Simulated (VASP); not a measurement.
# Si (Ibca) in VASP: notebook

Si is run at these levels: LDA; tasks: single point.

Program: VASP 6.6.1. These are calculated values, not measurements. Logs are shortened: lines on timing, memory, paths and dates and some standing lists are left out, and cuts for length are marked.

## (1) The cell of the first run

The structure is orthorhombic, space group Ibca (No. 73). The conventional cell has a = 6.370 Å, b = 6.370 Å, c = 6.666 Å, α = 90.00°, β = 90.00°, γ = 90.00°. Si (site symmetry 1) has 4 Si at 2.29 to 2.36 Å within 3.0 Å.

## (2) Single point, LDA (strain -0.030 along x and y, +0.015 along z)

INCAR reads:

```
SYSTEM = Si
PREC     = Accurate       ! precision mode
ENCUT    = 520            ! plane-wave cutoff, eV
EDIFF    = 1E-6           ! SCF threshold, eV
ISMEAR   = 0              ! smearing method
SIGMA    = 0.15           ! smearing width, eV
LREAL    = .False.        ! projectors in reciprocal space
LASPH    = .True.         ! aspherical terms in the spheres
NELM     = 80             ! most SCF steps
ALGO     = Fast           ! electronic algorithm
ISIF     = 2              ! what is computed and relaxed
LWAVE    = .False.        ! write WAVECAR
LCHARG   = .False.        ! write CHGCAR
NBANDS   = 26             ! bands
```

KPOINTS reads:

```
regular mesh
0
Gamma
  8 8 8
  0 0 0
```

POSCAR reads:

```
Si
1.0
   -3.1851837070      3.1851837070      3.3329499614
    3.1851837070     -3.1851837070      3.3329499614
    3.1851837070      3.1851837070     -3.3329499614
Si
8
Direct
    0.2044837085      0.2044837085      0.2044837085
    0.5000000000      0.0000000000      0.2955162915
    0.2955162915      0.5000000000      0.0000000000
    0.0000000000      0.2955162915      0.5000000000
    0.7955162915      0.7955162915      0.7955162915
    0.5000000000      0.0000000000      0.7044837085
    0.7044837085      0.5000000000      0.0000000000
    0.0000000000      0.7044837085      0.5000000000
```

Potentials or basis: VASP PAW LDA potentials, release 64 (Si).

Run with:

```bash
> cat potpaw_LDA.64/Si/POTCAR > POTCAR
> mpirun -np 1 vasp_std > vasp.out
```

OUTCAR:

```text
SYSTEM = Si
   PREC = Accurate
   ENCUT = 520
   EDIFF = 1E-6
   ISMEAR = 0
   LREAL = .False.
   LASPH = .True.
   NELM = 80
   ISIF = 2

 ion  position               nearest neighbor table
   1  0.204  0.204  0.204-   2 2.29   5 2.29   4 2.32   3 2.36
   2  0.500  0.000  0.296-   1 2.29   6 2.29   3 2.32   4 2.36
   3  0.296  0.500  0.000-   4 2.29   7 2.29   2 2.32   1 2.36
   4  0.000  0.296  0.500-   3 2.29   8 2.29   1 2.32   2 2.36
   5  0.796  0.796  0.796-   6 2.29   1 2.29   8 2.32   7 2.36
   6  0.500  0.000  0.704-   5 2.29   2 2.29   7 2.32   8 2.36
   7  0.704  0.500  0.000-   8 2.29   3 2.29   6 2.32   5 2.36
   8  0.000  0.704  0.500-   7 2.29   4 2.29   5 2.32   6 2.36

  LATTYP: Found a body centered tetragonal cell.
 ALAT       =     6.3703674140
 C/A-ratio  =     1.0463917526

  Lattice vectors:

 A1 = (  -3.1851837070,   3.1851837070,   3.3329499614)
 A2 = (   3.1851837070,  -3.1851837070,   3.3329499614)
 A3 = (   3.1851837070,   3.1851837070,  -3.3329499614)

Analysis of symmetry for initial positions (statically):
=====================================================================
 Subroutine PRICEL returns:
 Original cell was already a primitive cell.

 Routine SETGRP: Setting up the symmetry group for a
 body centered tetragonal supercell.

 Subroutine GETGRP returns: Found  8 space group operations
 (whereof  2 operations were pure point group operations)
 out of a pool of 16 trial point group operations.

The static configuration has the point symmetry S_2 .
 The point group associated with its full space group is D_2h.

Analysis of symmetry for dynamics (positions and initial velocities):
=====================================================================
 Subroutine PRICEL returns:
 Original cell was already a primitive cell.

 Routine SETGRP: Setting up the symmetry group for a
 body centered tetragonal supercell.

 Subroutine GETGRP returns: Found  8 space group operations
 (whereof  2 operations were pure point group operations)
 out of a pool of 16 trial point group operations.

The dynamic configuration has the point symmetry S_2 .
 The point group associated with its full space group is D_2h.

 Subroutine INISYM returns: Found  8 space group operations
 (whereof  2 operations are pure point group operations),
 and found     1 'primitive' translations

----------------------------------------------------------------------------------------

                                     Primitive cell

  volume of cell :     135.2564

  direct lattice vectors                    reciprocal lattice vectors
    -3.185183707  3.185183707  3.332949961     0.000000000  0.156976817  0.150017254
     3.185183707 -3.185183707  3.332949961     0.156976817  0.000000000  0.150017254
     3.185183707  3.185183707 -3.332949961     0.156976817  0.156976817  0.000000000

  length of vectors
     5.603511929  5.603511929  5.603511929     0.217133363  0.217133363  0.221998744

  position of ions in fractional coordinates (direct lattice)
     0.204483708  0.204483708  0.204483708
     0.500000000  1.000000000  0.295516292
     0.295516292  0.500000000  0.000000000
     0.000000000  0.295516292  0.500000000
     0.795516292  0.795516292  0.795516292
     0.500000000  0.000000000  0.704483708
     0.704483708  0.500000000  0.000000000
     1.000000000  0.704483708  0.500000000

  ion indices of the primitive-cell ions
   primitive index   ion index
                 1           1
                 2           2
                 3           3
                 4           4
                 5           5
                 6           6
                 7           7
                 8           8

----------------------------------------------------------------------------------------

 KPOINTS: regular mesh

Automatic generation of k-mesh.
 Grid dimensions read from file:
 generate k-points for:    8    8    8

 Generating k-lattice:

  Cartesian coordinates                     Fractional coordinates (reciprocal lattice)
     0.000000000  0.019622102  0.018752157     0.125000000 -0.000000000  0.000000000
     0.019622102  0.000000000  0.018752157    -0.000000000  0.125000000  0.000000000
     0.019622102  0.019622102  0.000000000     0.000000000  0.000000000  0.125000000

  Length of vectors
     0.027141670  0.027141670  0.027749843

  Shift w.r.t. Gamma in fractional coordinates (k-lattice)
     0.000000000  0.000000000  0.000000000

 Subroutine IBZKPT returns following result:
 ===========================================

 Found     95 irreducible k-points:

 Following reciprocal coordinates:
            Coordinates               Weight
  0.000000  0.000000  0.000000      1.000000
  0.125000 -0.000000  0.000000      4.000000
 -0.000000  0.125000  0.000000      4.000000
  0.250000 -0.000000  0.000000      4.000000
 -0.000000  0.250000  0.000000      4.000000
  0.375000 -0.000000  0.000000      4.000000
[... 16 lines left out ...]
  0.375000  0.250000  0.000000      8.000000
  0.000000 -0.375000 -0.250000      8.000000
 [... further k-points ...]
   k-points           NKPTS =     95   k-points in BZ     NKDIM =     95   number of bands    NBANDS=     26
   number of dos      NEDOS =    301   number of ions     NIONS =      8
   total plane-waves  NPLWV =  74088
   dimension x,y,z NGX =    42 NGY =   42 NGZ =   42
   dimension x,y,z NGXF=    84 NGYF=   84 NGZF=   84
   ions per type =               8
   NGX,Y,Z   is equivalent  to a cutoff of  12.46, 12.46, 12.46 a.u.
   NGXF,Y,Z  is equivalent  to a cutoff of  24.92, 24.92, 24.92 a.u.
 SYSTEM =  Si
   PREC   = accura    normal or accurate (medium, high low for compatibility)
   ISTART =      0    job   : 0-new  1-cont  2-samecut
   ICHARG =      2    charge: 1-file 2-atom 10-const
   ISPIN  =      1    spin polarized calculation?
   LNONCOLLINEAR =      F non collinear calculations
   LSORBIT =      F    spin-orbit coupling
   LASPH  =      T    aspherical Exc in radial PAW
   ENCUT  =  520.0 eV  38.22 Ry    6.18 a.u.  10.42 10.42 10.42*2*pi/ulx,y,z
   NELM   =     80;   NELMIN=  2; NELMDL= -5     # of ELM steps
   EDIFF  = 0.1E-05   stopping-criterion for ELM
   LREAL  =      F    real-space projection
   EDIFFG = 0.1E-04   stopping-criterion for IOM
   NSW    =      0    number of steps for IOM
   IBRION =     -1    ionic relax: 0-MD 1-quasi-New 2-CG
   NFREE  =      0    steps in history (QN), initial steepest desc. (CG)
   ISIF   =      2    stress and relaxation
   ISYM   =      2    0-nonsym 1-usesym 2-fastsym
   POTIM  = 0.5000    time-step for ionic-motion
   TEBEG  =    0.0;   TEEND  =   0.0 temperature during run
   PSTRESS=    0.0 pullay stress
   NELECT =      32.0000    total number of electrons
   NUPDOWN=      -1.0000    fix difference up-down
   EMIN   =  10.00;   EMAX   =-10.00  energy-range for DOS
   EFERMI =   0.00;   METHOD = LEGACY
   ISMEAR =     0;   SIGMA  =   0.15  broadening in eV -4-tet -1-fermi 0-gaus
   EFERMI_NEDOS =   21; number of points for ismear=-14 and -15
   IALGO  =     68    algorithm
   IMIX   =      4    mixing-type and parameters
     AMIX     =   0.40;   BMIX     =  1.00
     AMIX_MAG =   1.60;   BMIX_MAG =  1.00
  volume/ion in A,a.u.               =      16.91       114.09
  Fermi-wavevector in a.u.,A,eV,Ry     =   1.012525  1.913394 13.948775  1.025206
  Thomas-Fermi vector in A             =   2.145639
   LORBIT       =      0    0 simple, 1 ext, 2 COOP (PROOUT), +10 PAW based schemes
   GGA     = CA    functional components
   LHFCALC =     F    Hartree Fock is set to
   AEXX    =    0.0000 exact exchange contribution
   IVDW    =     0    specifies the selected vdW correction
   LEPSILON=     F    determine dielectric tensor
   LRPA    =     F    only Hartree local field effects (RPA)
 non-spin polarized calculation
 RMM-DIIS sequential band-by-band and
 Gauss-broadening in eV      SIGMA  =   0.15
  energy-cutoff  :      520.00
  volume of cell :      135.26
 maximum number of plane-waves:      3673
 NGX is ok and might be reduce to    42

 number of electron      31.9999999 magnetization

 Free energy of the ion-electron system (eV)
  ---------------------------------------------------
  ext. energy  EPLUGINS =         0.00000000
  ---------------------------------------------------
  free energy    TOTEN  =       -46.50616090 eV

  energy without entropy =      -46.49443211  energy(sigma->0) =      -46.50029650

 E-fermi :   7.8705     XC(G=0): -10.4064

 val. band max:        7.8592925791   @ k =   0.5000   0.1250   0.0000
 cond. band min:       7.8874713540   @ k =  -0.3750   0.3750   0.3750
 fundamental gap:      0.0281787749
 Fermi energy:         7.8704854353

 k-point     1 :       0.0000    0.0000    0.0000
  band No.  band energies     occupation
      1      -5.3207      2.00000
      2      -0.5561      2.00000
      3      -0.3888      2.00000
      4      -0.2911      2.00000
      5       0.0356      2.00000
      6       1.1474      2.00000
[... 18 lines left out ...]
     25      13.5871      0.00000
     26      13.7490      0.00000

 k-point     2 :       0.1250   -0.0000    0.0000
  band No.  band energies     occupation
      1      -5.2205      2.00000
      2      -1.0208      2.00000
      3      -0.6872      2.00000
      4      -0.2756      2.00000
      5      -0.0521      2.00000
      6       1.0122      2.00000
[... 18 lines left out ...]
     25      13.5076      0.00000
     26      13.6951      0.00000

 k-point     3 :      -0.0000    0.1250    0.0000
  band No.  band energies     occupation
      1      -5.2206      2.00000
      2      -1.0088      2.00000
      3      -0.5754      2.00000
      4      -0.5062      2.00000
      5       0.0418      2.00000
      6       1.1213      2.00000
[... 572 lines left out ...]
 k-point    23 :       0.3750    0.2500    0.0000
  band No.  band energies     occupation
      1      -3.4982      2.00000
      2      -3.4092      2.00000
      3      -2.6368      2.00000
      4      -1.2685      2.00000
      5       0.8788      2.00000
      6       1.1105      2.00000
[... 18 lines left out ...]
     25      12.2614      0.00000
     26      12.6069      0.00000

 k-point    24 :       0.0000   -0.3750   -0.2500
  band No.  band energies     occupation
      1      -3.4977      2.00000
      2      -3.4123      2.00000
      3      -2.6307      2.00000
      4      -1.2661      2.00000
      5       0.8377      2.00000
      6       1.0734      2.00000
[... 18 lines left out ...]
     25      12.4712      0.00000
     26      12.6864      0.00000

 [... further k-points ...]

------------------------ aborting loop because EDIFF is reached ----------------------------------------

  FORCE on cell =-STRESS in cart. coord.  units (eV):
  Direction    XX          YY          ZZ          XY          YZ          ZX
  --------------------------------------------------------------------------------------
  -------------------------------------------------------------------------------------
  Total        6.7190534      6.7893888      0.3058367     -0.0000000      0.0000000      0.0000000
  in kB       79.5904419     80.4235989      3.6227839     -0.0000000      0.0000000      0.0000000
  external PRESSURE =      54.5456083 kB  Pullay stress =       0.0000000 kB

 VOLUME and BASIS-vectors are now :
 -----------------------------------------------------------------------------
  energy-cutoff  :      520.00
  volume of cell :      135.26
      direct lattice vectors                 reciprocal lattice vectors
    -3.185183707  3.185183707  3.332949961     0.000000000  0.156976817  0.150017254
     3.185183707 -3.185183707  3.332949961     0.156976817  0.000000000  0.150017254
     3.185183707  3.185183707 -3.332949961     0.156976817  0.156976817  0.000000000

 POSITION                                       TOTAL-FORCE (eV/Angst)
 -----------------------------------------------------------------------------------
      0.65132      0.65132      0.68153         0.260308     -0.167927      0.307907
     -0.65132      2.53387      0.68153        -0.260308      0.167927      0.307907
      0.65132     -0.65132      2.65142         0.260308      0.167927     -0.307907
      2.53387      0.65132     -0.68153        -0.260308     -0.167927     -0.307907
      2.53387      2.53387      2.65142        -0.260308      0.167927     -0.307907
      0.65132      3.83650     -0.68153         0.260308     -0.167927     -0.307907
     -0.65132      0.65132      4.01448        -0.260308     -0.167927      0.307907
      3.83650     -0.65132      0.68153         0.260308      0.167927      0.307907
 -----------------------------------------------------------------------------------
    total drift:                                0.000000      0.000000      0.000000

  FREE ENERGIE OF THE ION-ELECTRON SYSTEM (eV)
  ---------------------------------------------------
  free  energy   TOTEN  =       -46.5061608969 eV

  energy  without entropy=      -46.4944321061  energy(sigma->0) =      -46.50029650
```

Run time: 4.4 min. Hardware: 1 thread of Oxide Virtual Turin-like, shared host; peak memory 0.31 GiB.

Results:

| Property | Result |
| --- | --- |
| Free energy | -46.5062 eV |
| Pressure | 5.5 GPa |
| Largest force | 0.437 eV/Å |
| Band gap on the k mesh | zero (bands 16 and 17 overlap by 0.35 eV) |

Forces on the atoms (eV/Å):
```
Si   0.260 -0.168  0.308
Si  -0.260  0.168  0.308
Si   0.260  0.168 -0.308
Si  -0.260 -0.168 -0.308
Si  -0.260  0.168 -0.308
Si   0.260 -0.168 -0.308
Si  -0.260 -0.168  0.308
Si   0.260  0.168  0.308
```

Stress tensor (GPa, compression positive):
```
7.96 0.00 0.00
0.00 8.04 0.00
0.00 0.00 0.36
```

Levels at points of the mesh, in eV from the Fermi level:
```csv
k point,band 14,band 15,band 16,band 17,band 18,band 19
"(0.00, 0.00, 0.00)",-1.80,-1.29,-0.60,1.12,2.07,2.15
"(0.50, 0.00, 0.00)",-2.10,-1.12,-1.12,0.13,0.13,2.21
"(0.00, 0.50, 0.00)",-2.20,-1.41,-1.41,0.55,0.55,2.11
"(0.50, 0.50, 0.00)",-2.14,-1.46,-1.46,0.40,0.40,1.91
"(0.50, 0.50, 0.50)",-0.60,0.07,0.29,0.55,2.64,2.66
```

Caveat: the cell differs from its parent crystal (strain -0.030 along x and y, +0.015 along z); the stress differs along the axes, from 0 to 8 GPa; semilocal functionals underestimate gaps, and a narrow one can read as zero.

(Part 1 of 2 ends here.)

The gap in the log of VASP goes by the Fermi energy; the results here count the filled bands.